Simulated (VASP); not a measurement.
Write the native input for VASP 6.6.1 that does the following.

| Item | Value |
| --- | --- |
| Task | single point |
| Functional | PBEsol |
| Potentials or basis | VASP PAW PBE potentials, release 64 (Al, Ni) |
| Cutoff | 520 eV |
| k mesh | 16 × 16 × 16 |
| Occupations | gaussian, width 0.15 eV |
| Spin | no spin polarisation |
| Dipole correction | no |
| Further INCAR settings | ALGO = Fast; EDIFF = 1e-06; NBANDS = 24 |

The structure of AlNi3 lies in POSCAR:

```
AlNi3
1.0
    0.0000000000      2.8772774075      2.6470952149
    2.8772774075      0.0000000000      2.6470952149
    2.8772774075      2.8772774075      0.0000000000
Al Ni
1 3
Direct
    0.5000000000      0.5000000000      0.5000000000
    0.2500000000      0.2500000000      0.2500000000
    0.0000000000      0.0000000000      0.0000000000
    0.7500000000      0.7500000000      0.7500000000
```

This cell differs from its parent crystal: ratio of the length along z to the lengths across it x 0.92, volume and fractional coordinates fixed.

One way to write it, as run:

INCAR

```
SYSTEM = AlNi3
  ALGO = Fast
  EDIFF = 1E-6
  ENCUT = 520
  GGA = PS
  ISIF = 2
  ISMEAR = 0
  LASPH = .TRUE.
  LCHARG = .TRUE.
  LELF = .TRUE.
  LREAL = .FALSE.
  LVHAR = .TRUE.
  LWAVE = .FALSE.
  NBANDS = 24
  NELM = 80
  PREC = Accurate
  SIGMA = 0.15
```

KPOINTS

```
k-points
0
G
  16 16 16
  0 0 0
```

Potentials or basis: VASP PAW PBE potentials, release 64 (Al, Ni).

Launch:

```console
$ cat potpaw_PBE.64/Al/POTCAR potpaw_PBE.64/Ni/POTCAR > POTCAR
$ mpirun -np 1 vasp_std > vasp.out
```

Results of the run:

| Property | Result |
| --- | --- |
| Pressure | 0.4 GPa |
| Band gap on the k mesh | zero (an odd number of electrons rules out a gap without spin polarisation) |

Caveat: the PAW data sets were made with another functional, which shifts forces and pressure a little.

It took 4.2 min on 1 thread of Intel(R) Xeon(R) 6975P-C (Granite Rapids), with other jobs on the host, peak memory 0.4 GiB.
